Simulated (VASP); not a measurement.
Au, 1 atom in the cell. Symmetry: Fm-3m, No. 225, cubic system. The conventional cell has a = 4.070 Å, b = 4.070 Å, c = 4.070 Å, α = 90.00°, β = 90.00°, γ = 90.00°. Within 3.8 Å of Au (site symmetry m-3m) lie 12 Au at 2.88 Å. 

- Program: VASP 6.6.1
- Task: single point
- Functional: PBE
- Potentials or basis: VASP PAW PBE potentials, release 64 (Au)
- Cutoff: 500 eV
- k mesh: 14 × 14 × 14
- Occupations: gaussian, width 0.1 eV
- Spin: no spin polarisation
- Dipole correction: no
- Further INCAR settings: ALGO = Normal; EDIFF = 1e-06; NBANDS = 12

Potentials or basis: VASP PAW PBE potentials, release 64 (Au).

Run with:

```console
$ cat potpaw_PBE.64/Au/POTCAR > POTCAR
$ mpirun -np 1 vasp_std > vasp.out
```

Hardware: 1 thread of Intel Xeon 8481C, with other jobs on the host.

Task: How long does it take, and how much memory?

Result: Wall time 8.8 s on 1 thread of Intel Xeon 8481C (shared host), peak memory 0.15 GiB. Counts: scf iterations 11, k points 104.
